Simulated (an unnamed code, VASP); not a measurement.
## Hf2S: VASP beside the unnamed code

```
Hf S
1.0
     3.34653    0.00000    0.00000
    -1.67327    2.89818    0.00000
     0.69985    0.00000   11.66424
Hf S
4 2
Direct
  0.65731 0.32874 0.89847
  0.32857 0.67126 0.39847
  0.67143 0.32874 0.60153
  0.34269 0.67126 0.10153
  0.99725 0.99450 0.75000
  0.00275 0.00550 0.25000
```

Change from the starting cell: shear of c along a, cell held, atoms relaxed: +6.0 %.

Alike in both runs: functional PBEsol; k mesh 12 × 12 × 4; occupations gaussian, width 0.1 eV; no spin polarisation.

The unnamed code relaxed the structure, and its values are those at the end. VASP's run is a single point on that final structure, the one shown.

```csv
,VASP,unnamed code
version,VASP 6.6.1,unnamed code
potentials or method,"VASP PAW PBE potentials, release 64 (Hf_pv, S), cutoff 520 eV","scalar-relativistic, plane waves, PAW"
valence electrons in the cell,52,116
```

VASP gave:

```
gap on the k mesh at the Fermi level (eV) : none
pressure (GPa)                            : -0.2
rms of the force components (eV/Å)        : 0.006
```

Question: What did the unnamed code give for the same quantities?

Answer: gap on the k mesh at the Fermi level (eV): none; pressure (GPa): 0.3; rms of the force components (eV/Å): 0.003.

VASP's potentials were made for PBE, not for PBEsol. A gap of «none» marks a metal or a gap that the smearing closes. With one functional, cell and mesh, what is left measures potentials, basis and numerics. VASP's potentials hold 52 valence electrons a cell and the unnamed code's 116, so a difference there can come from the potentials and not from the codes. The unnamed code's warnings: stress scf threshold loose.

Spin-orbit coupling is off throughout.

How long it took:

|  | VASP | unnamed code |
| --- | --- | --- |
| wall time | not given | 118 s |
| run on | 1 core | 1 thread |
| processor | virtual AMD Turin | Intel Xeon 6975P-C (Granite Rapids) |
| launch command | `mpirun -np 1 vasp_std > vasp.out` | `dft run input.yaml --threads 1 --pin off --max-ram 2560MiB --backend cpu --events-out ev --progress --plain --runs-dir out` |

Each time is that of a single run on a host shared with other jobs, which can slow it. The unnamed code's time covers its whole relaxation, of 3 steps. The unnamed code was a development build. These times show the scale of the cost.
